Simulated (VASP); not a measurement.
Set up this calculation in VASP 6.6.1, as the native input.

* Task: single point
* Functional: PBE
* Potentials or basis: VASP PAW PBE potentials, release 64 (Si, B)
* Cutoff: 500 eV
* k mesh: 4 × 4 × 3
* Occupations: gaussian, width 0.2 eV
* Spin: no spin polarisation
* Dipole correction: no
* Further INCAR settings: ALGO = Normal; EDIFF = 1e-06; NBANDS = 22

The structure of Si6B lies in POSCAR:

```
Si6B
1.0
    4.4886052885      0.0000000000      0.0000000000
    0.0000000000      4.4886052885      0.0000000000
    0.0000000000      0.0000000000      6.3445882074
Si B
6 1
Direct
    0.0000000000      0.5000000000      0.4993221725
    0.5000000000      0.0000000000      0.5006778275
    0.5000000000      0.5000000000      0.6989485162
    0.5000000000      0.5000000000      0.3010514838
    0.0000000000      0.0000000000      0.7017394602
    0.0000000000      0.0000000000      0.2982605398
    0.5000000000      0.5000000000      0.0000000000
```

The cell was generated, and may not be a known phase.

One way to write it, as run:

INCAR

```
ALGO = Normal
EDIFF = 1E-6
ENCUT = 500
GGA = PE
GGA_COMPAT = False
ISIF = 2
ISMEAR = 0
LASPH = True
LCHARG = False
LREAL = False
LWAVE = False
NBANDS = 22
NELM = 120
PREC = Accurate
SIGMA = 0.2
```

KPOINTS

```
k-points
0
Gamma
  4 4 3
```

Potentials or basis: VASP PAW PBE potentials, release 64 (Si, B).

Command:

```console
$ cat potpaw_PBE.64/Si/POTCAR potpaw_PBE.64/B/POTCAR > POTCAR
$ mpirun -np 1 vasp_std > vasp.out
```

Results of the run:

```json
{
 "Pressure": "-0.2 GPa",
 "Largest force": "0.031 eV/Å",
 "Band gap on the k mesh": "zero (an odd number of electrons rules out a gap without spin polarisation)"
}
```

Caveat: an odd number of electrons without spin polarisation forces a metal; a magnetic or distorted state may lie lower.

Wall time 28 s on 1 thread of Intel Xeon 8481C (shared host), peak memory 0.24 GiB.
